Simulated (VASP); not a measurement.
# Zr2Te3O (I4/mmm) in VASP: single point with PBE

Aim: the single point of Zr2Te3O with PBE.

All numbers are computed with VASP 6.6.1; they aren't measurements. Logs are shortened: lines on timing, memory, paths and dates and some standing lists are left out, and cuts for length are marked.

## (1) The cell of the first run

The structure is tetragonal, space group I4/mmm (No. 139). The conventional cell has a = 5.574 Å, b = 5.574 Å, c = 11.219 Å, α = 90.00°, β = 90.00°, γ = 90.00°. Within 3.7 Å of Zr (site symmetry -4m2) lie 2 Te at 2.80 Å. Te (site symmetry 4/mmm) has 4 Te at 2.79 Å within 3.7 Å. Within 3.7 Å of Te (site symmetry mmm) lie 2 Te at 2.79 Å and 2 O at 2.79 Å and 2 Zr at 2.80 Å. O (site symmetry 4/mmm) has 4 Te at 2.79 Å within 3.7 Å.

The cell was generated, and may not be a known phase.

## (2) Single point, PBE

INCAR reads:

```
ALGO = Normal ; EDIFF = 1E-6
ENCUT = 600 ; GGA = PE
GGA_COMPAT = F ; ISIF = 2
ISMEAR = 0 ; LASPH = T
LCHARG = F ; LREAL = F
LWAVE = F ; NBANDS = 33
NELM = 120 ; PREC = Accurate
SIGMA = 0.15
```

KPOINTS reads:

```
k-points
0
Gamma
  3 3 3
```

POSCAR reads:

```
Zr2Te3O
1.0
   -2.7869777582      2.7869777582      5.6097151296
    2.7869777582     -2.7869777582      5.6097151296
    2.7869777582      2.7869777582     -5.6097151296
Zr Te O
2 3 1
Direct
    0.7500000000      0.2500000000      0.5000000000
    0.2500000000      0.7500000000      0.5000000000
    0.0000000000      0.0000000000      0.0000000000
    0.5000000000      0.0000000000      0.5000000000
    0.0000000000      0.5000000000      0.5000000000
    0.5000000000      0.5000000000      0.0000000000
```

Potentials or basis: VASP PAW PBE potentials, release 64 (Zr_sv, Te, O).

On the command line:

```console
$ cat potpaw_PBE.64/Zr_sv/POTCAR potpaw_PBE.64/Te/POTCAR potpaw_PBE.64/O/POTCAR > POTCAR
$ mpirun -np 1 vasp_std > vasp.out
```

OUTCAR:

```text
EDIFF = 1E-6
   ENCUT = 600
   GGA = PE
   ISIF = 2
   ISMEAR = 0
   LASPH = T
   LREAL = F
   NELM = 120
   PREC = Accurate

 ion  position               nearest neighbor table
   1  0.750  0.250  0.500-   4 2.80   5 2.80
   2  0.250  0.750  0.500-   4 2.80   5 2.80
   3  0.000  0.000  0.000-   4 2.79   5 2.79   5 2.79   4 2.79
   4  0.500  0.000  0.500-   3 2.79   6 2.79   6 2.79   3 2.79   1 2.80   2 2.80
   5  0.000  0.500  0.500-   3 2.79   6 2.79   3 2.79   6 2.79   1 2.80   2 2.80
   6  0.500  0.500  0.000-   4 2.79   5 2.79   4 2.79   5 2.79

  LATTYP: Found a body centered tetragonal cell.
 ALAT       =     5.5739555164
 C/A-ratio  =     2.0128309647

  Lattice vectors:

 A1 = (  -2.7869777582,   2.7869777582,   5.6097151296)
 A2 = (   2.7869777582,  -2.7869777582,   5.6097151296)
 A3 = (   2.7869777582,   2.7869777582,  -5.6097151296)

Analysis of symmetry for initial positions (statically):
=====================================================================
 Subroutine PRICEL returns:
 Original cell was already a primitive cell.

 Routine SETGRP: Setting up the symmetry group for a
 body centered tetragonal supercell.

 Subroutine GETGRP returns: Found 16 space group operations
 (whereof 16 operations were pure point group operations)
 out of a pool of 16 trial point group operations.

The static configuration has the point symmetry D_4h.

Analysis of symmetry for dynamics (positions and initial velocities):
=====================================================================
 Subroutine PRICEL returns:
 Original cell was already a primitive cell.

 Routine SETGRP: Setting up the symmetry group for a
 body centered tetragonal supercell.

 Subroutine GETGRP returns: Found 16 space group operations
 (whereof 16 operations were pure point group operations)
 out of a pool of 16 trial point group operations.

The dynamic configuration has the point symmetry D_4h.

 Subroutine INISYM returns: Found 16 space group operations
 (whereof 16 operations are pure point group operations),
 and found     1 'primitive' translations

----------------------------------------------------------------------------------------

                                     Primitive cell

  volume of cell :     174.2881

  direct lattice vectors                    reciprocal lattice vectors
    -2.786977758  2.786977758  5.609715130     0.000000000  0.179405809  0.089131086
     2.786977758 -2.786977758  5.609715130     0.179405809  0.000000000  0.089131086
     2.786977758  2.786977758 -5.609715130     0.179405809  0.179405809  0.000000000

  length of vectors
     6.855902120  6.855902120  6.855902120     0.200326720  0.200326720  0.253718129

  position of ions in fractional coordinates (direct lattice)
     0.750000000  0.250000000  0.500000000
     0.250000000  0.750000000  0.500000000
     0.000000000  0.000000000  0.000000000
     0.500000000  0.000000000  0.500000000
     0.000000000  0.500000000  0.500000000
     0.500000000  0.500000000  0.000000000

  ion indices of the primitive-cell ions
   primitive index   ion index
                 1           1
                 2           2
                 3           3
                 4           4
                 5           5
                 6           6

----------------------------------------------------------------------------------------

 KPOINTS: k-points

Automatic generation of k-mesh.
 Grid dimensions read from file:
 generate k-points for:    3    3    3

 Generating k-lattice:

  Cartesian coordinates                     Fractional coordinates (reciprocal lattice)
     0.000000000  0.059801936  0.029710362     0.333333333  0.000000000 -0.000000000
     0.059801936  0.000000000  0.029710362     0.000000000  0.333333333 -0.000000000
     0.059801936  0.059801936  0.000000000     0.000000000  0.000000000  0.333333333

  Length of vectors
     0.066775573  0.066775573  0.084572710

  Shift w.r.t. Gamma in fractional coordinates (k-lattice)
     0.000000000  0.000000000  0.000000000

 Subroutine IBZKPT returns following result:
 ===========================================

 Found      6 irreducible k-points:

 Following reciprocal coordinates:
            Coordinates               Weight
  0.000000  0.000000  0.000000      1.000000
  0.333333  0.000000 -0.000000      8.000000
  0.333333  0.333333 -0.000000      8.000000
 -0.333333  0.333333  0.000000      4.000000
 -0.333333  0.333333  0.333333      4.000000
 -0.333333 -0.333333  0.333333      2.000000
   k-points           NKPTS =      6   k-points in BZ     NKDIM =      6   number of bands    NBANDS=     33
   number of dos      NEDOS =    301   number of ions     NIONS =      6
   total plane-waves  NPLWV = 175616
   dimension x,y,z NGX =    56 NGY =   56 NGZ =   56
   dimension x,y,z NGXF=   112 NGYF=  112 NGZF=  112
   ions per type =               2   3   1
   NGX,Y,Z   is equivalent  to a cutoff of  13.58, 13.58, 13.58 a.u.
   NGXF,Y,Z  is equivalent  to a cutoff of  27.16, 27.16, 27.16 a.u.
 SYSTEM =  unknown system
   PREC   = accura    normal or accurate (medium, high low for compatibility)
   ISTART =      0    job   : 0-new  1-cont  2-samecut
   ICHARG =      2    charge: 1-file 2-atom 10-const
   ISPIN  =      1    spin polarized calculation?
   LNONCOLLINEAR =      F non collinear calculations
   LSORBIT =      F    spin-orbit coupling
   LASPH  =      T    aspherical Exc in radial PAW
   ENCUT  =  600.0 eV  44.10 Ry    6.64 a.u.  13.69 13.69 13.69*2*pi/ulx,y,z
   NELM   =    120;   NELMIN=  2; NELMDL= -5     # of ELM steps
   EDIFF  = 0.1E-05   stopping-criterion for ELM
   LREAL  =      F    real-space projection
   EDIFFG = 0.1E-04   stopping-criterion for IOM
   NSW    =      0    number of steps for IOM
   IBRION =     -1    ionic relax: 0-MD 1-quasi-New 2-CG
   NFREE  =      0    steps in history (QN), initial steepest desc. (CG)
   ISIF   =      2    stress and relaxation
   ISYM   =      2    0-nonsym 1-usesym 2-fastsym
   POTIM  = 0.5000    time-step for ionic-motion
   TEBEG  =    0.0;   TEEND  =   0.0 temperature during run
   PSTRESS=    0.0 pullay stress
   NELECT =      48.0000    total number of electrons
   NUPDOWN=      -1.0000    fix difference up-down
   EMIN   =  10.00;   EMAX   =-10.00  energy-range for DOS
   EFERMI =   0.00;   METHOD = LEGACY
   ISMEAR =     0;   SIGMA  =   0.15  broadening in eV -4-tet -1-fermi 0-gaus
   EFERMI_NEDOS =   21; number of points for ismear=-14 and -15
   IALGO  =     38    algorithm
   IMIX   =      4    mixing-type and parameters
     AMIX     =   0.40;   BMIX     =  1.00
     AMIX_MAG =   1.60;   BMIX_MAG =  1.00
  volume/ion in A,a.u.               =      29.05       196.03
  Fermi-wavevector in a.u.,A,eV,Ry     =   1.065122  2.012789 15.435600  1.134485
  Thomas-Fermi vector in A             =   2.200663
   LORBIT       =      0    0 simple, 1 ext, 2 COOP (PROOUT), +10 PAW based schemes
   GGA     = PE    functional components
   LHFCALC =     F    Hartree Fock is set to
   AEXX    =    0.0000 exact exchange contribution
   IVDW    =     0    specifies the selected vdW correction
   LEPSILON=     F    determine dielectric tensor
   LRPA    =     F    only Hartree local field effects (RPA)
 non-spin polarized calculation
 Gauss-broadening in eV      SIGMA  =   0.15
  energy-cutoff  :      600.00
  volume of cell :      174.29
 maximum number of plane-waves:      5832
   NGX = 27   NGY = 27   NGZ = 27

 number of electron      48.0000004 magnetization

 Free energy of the ion-electron system (eV)
  ---------------------------------------------------
  ext. energy  EPLUGINS =         0.00000000
  ---------------------------------------------------
  free energy    TOTEN  =       -26.49336856 eV

  energy without entropy =      -26.41102987  energy(sigma->0) =      -26.45219921

 E-fermi :   6.0670     XC(G=0):  -9.3196

 val. band max:        6.0526192180   @ k =   0.3333   0.0000  -0.0000
 cond. band min:       6.1174149480   @ k =   0.3333   0.3333  -0.0000
 fundamental gap:      0.0647957300
 Fermi energy:         6.0670113802

 k-point     1 :       0.0000    0.0000    0.0000
  band No.  band energies     occupation
      1     -43.8892      2.00000
      2     -43.8841      2.00000
      3     -21.9631      2.00000
      4     -21.9529      2.00000
      5     -21.8754      2.00000
      6     -21.8754      2.00000
[... 25 lines left out ...]
     32       7.7161      0.00000
     33       7.8712      0.00000

 k-point     2 :       0.3333    0.0000   -0.0000
  band No.  band energies     occupation
      1     -43.8879      2.00000
      2     -43.8853      2.00000
      3     -21.9607      2.00000
      4     -21.9556      2.00000
      5     -21.8635      2.00000
      6     -21.8631      2.00000
[... 25 lines left out ...]
     32       7.7086      0.00000
     33       8.0557      0.00000

 k-point     3 :       0.3333    0.3333   -0.0000
  band No.  band energies     occupation
      1     -43.8873      2.00000
      2     -43.8859      2.00000
      3     -21.9597      2.00000
      4     -21.9566      2.00000
      5     -21.8798      2.00000
      6     -21.8670      2.00000
[... 25 lines left out ...]
     32       7.6994      0.00000
     33       7.9707      0.00000

 k-point     4 :      -0.3333    0.3333    0.0000
  band No.  band energies     occupation
      1     -43.8871      2.00000
      2     -43.8861      2.00000
      3     -21.9591      2.00000
      4     -21.9571      2.00000
      5     -21.8793      2.00000
      6     -21.8674      2.00000
[... 25 lines left out ...]
     32       7.6161      0.00000
     33       8.4435      0.00000

 k-point     5 :      -0.3333    0.3333    0.3333
  band No.  band energies     occupation
      1     -43.8881      2.00000
      2     -43.8851      2.00000
      3     -21.9615      2.00000
      4     -21.9552      2.00000
      5     -21.8639      2.00000
      6     -21.8635      2.00000
[... 25 lines left out ...]
     32       7.9936      0.00000
     33       8.1232      0.00000

 k-point     6 :      -0.3333   -0.3333    0.3333
  band No.  band energies     occupation
      1     -43.8893      2.00000
      2     -43.8839      2.00000
      3     -21.9641      2.00000
      4     -21.9527      2.00000
      5     -21.8758      2.00000
      6     -21.8758      2.00000
[... 25 lines left out ...]
     32       8.3531      0.00000
     33       9.3339      0.00000

------------------------ aborting loop because EDIFF is reached ----------------------------------------

  FORCE on cell =-STRESS in cart. coord.  units (eV):
  Direction    XX          YY          ZZ          XY          YZ          ZX
  --------------------------------------------------------------------------------------
  -------------------------------------------------------------------------------------
  Total        0.0180397      0.0180397      0.0693665      0.0000000      0.0000000      0.0000000
  in kB        0.1658337      0.1658337      0.6376649      0.0000000      0.0000000      0.0000000
  external PRESSURE =       0.3231108 kB  Pullay stress =       0.0000000 kB

 VOLUME and BASIS-vectors are now :
 -----------------------------------------------------------------------------
  energy-cutoff  :      600.00
  volume of cell :      174.29
      direct lattice vectors                 reciprocal lattice vectors
    -2.786977758  2.786977758  5.609715130     0.000000000  0.179405809  0.089131086
     2.786977758 -2.786977758  5.609715130     0.179405809  0.000000000  0.089131086
     2.786977758  2.786977758 -5.609715130     0.179405809  0.179405809  0.000000000

 POSITION                                       TOTAL-FORCE (eV/Angst)
 -----------------------------------------------------------------------------------
     -0.00000      2.78698      2.80486        -0.000000      0.000000      0.000000
      2.78698     -0.00000      2.80486         0.000000     -0.000000      0.000000
      0.00000      0.00000      0.00000        -0.000000     -0.000000     -0.000000
      0.00000      2.78698      0.00000        -0.000000     -0.000000     -0.000000
      2.78698      0.00000      0.00000        -0.000000     -0.000000     -0.000000
      0.00000      0.00000      5.60972        -0.000000     -0.000000     -0.000000
 -----------------------------------------------------------------------------------
    total drift:                               -0.000000     -0.000000      0.000000

  FREE ENERGIE OF THE ION-ELECTRON SYSTEM (eV)
  ---------------------------------------------------
  free  energy   TOTEN  =       -26.4933685552 eV

  energy  without entropy=      -26.4110298747  energy(sigma->0) =      -26.45219921
```

Wall time 98 s (1 thread of Intel Xeon 8481C, shared host); peak memory 0.44 GiB.

Results:

* Free energy: -26.4934 eV
* Pressure: 0.0 GPa
* Band gap on the k mesh: zero (bands 24 and 25 overlap by 0.40 eV)

Levels at points of the mesh, in eV from the Fermi level:
```
           k point  band 20  band 21  band 22  band 23  band 24  band 25  band 26  band 27  band 28  band 29
(0.00, 0.00, 0.00)    -2.03    -0.57    -0.45     0.27     0.27     0.61     0.61     0.86     1.46     1.57
```

Caveat: the k points lie up to 0.42 Å⁻¹ apart; spin-orbit coupling is left out, which moves the levels of the heavy elements.

The gap in the log of VASP goes by the Fermi energy; the results here count the filled bands.